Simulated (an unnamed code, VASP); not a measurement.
# One calculation of Y2ZrF3, two programs

```xyz
6
Lattice="4.9120 0.0000 0.0000 -2.4560 4.2539 0.0000 0.0000 0.0000 5.6268" Properties=species:S:1:pos:R:3 pbc="T T T"
Y     0.0000    2.8359    0.0000
Y     2.4560    1.4180    0.0000
Zr    0.0000    0.0000    0.0000
F     2.4560    0.0000    2.8134
F    -1.2280    2.1270    2.8134
F     1.2280    2.1270    2.8134
```

Alike in both runs: task single point; functional PBE; k mesh 6 × 6 × 4; occupations gaussian, width 0.1 eV; no spin polarisation.

```csv
,VASP,unnamed code
version,VASP 6.6.1,unnamed code
potentials or method,"VASP PAW PBE potentials, release 64 (Y_sv, Zr_sv, F)","scalar-relativistic, plane waves, PAW"
plane-wave cutoff (eV),520,420
valence electrons in the cell,55,55
```

The unnamed code gave:

| Quantity | Value |
| --- | --- |
| gap on the k mesh at the Fermi level (eV) | none |
| pressure (GPa) | 6.6 |
| traceless stress, the component that is largest in VASP (GPa) | -44.01 |

**Question.** Estimate VASP's values.

**Answer.** gap on the k mesh at the Fermi level (eV): none; pressure (GPa): 6.5; traceless stress, the component that is largest in VASP (GPa): -43.96.

A gap of «none» marks a metal or a gap that the smearing closes. The functional is the same, so the differences come from potentials, cutoffs and numerics.

Run times:

|  | VASP | unnamed code |
| --- | --- | --- |
| wall time | not given | 6.6 s |
| run on | 1 core | 1 thread |
| processor | Intel Xeon Platinum 8375C (Ice Lake) | Arm Neoverse V1 |
| launch command | `mpirun -np 1 vasp_std > vasp.out` | `dft run input.yaml --threads 1 --pin off --max-ram 2560MiB --backend cpu --events-out ev --progress --plain --runs-dir out` |

Each run was timed once on a host shared with other jobs, which can slow it. A time includes anything else that the run computed. The unnamed code was a development build. These times show the scale of the cost.
